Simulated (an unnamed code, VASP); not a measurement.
# One calculation of YN, two programs

```
Y N
1.0
     0.00000    2.52837    2.52837
     2.52837    0.00000    2.52837
     2.52837    2.52837    0.00000
Y N
1 1
Cartesian
  0.0000 0.0000 0.0000
  1.2642 1.2642 1.2642
```

Change from the starting cell: hydrostatic strain -4.0%.

Alike in both runs: task single point; functional r2SCAN; k mesh 8 × 8 × 8; no spin polarisation.

|  | VASP | unnamed code |
| --- | --- | --- |
| version | VASP 6.6.1 | unnamed code |
| potentials or method | VASP PAW PBE potentials, release 64 (Y_sv, N) | plane waves, PAW |
| plane-wave cutoff (eV) | 660 | 500 |
| occupations | gaussian, width 0.01 eV | fixed |
| valence electrons in the cell | 16 | 16 |

The unnamed code gave:

| Quantity | Value |
| --- | --- |
| gap on the k mesh at the Fermi level (eV) | 2.67 |
| pressure (GPa) | 18.2 |

Estimate VASP's values.

gap on the k mesh at the Fermi level (eV): 2.66; pressure (GPa): 18.3.

VASP's potentials were made for PBE, not for r2SCAN.
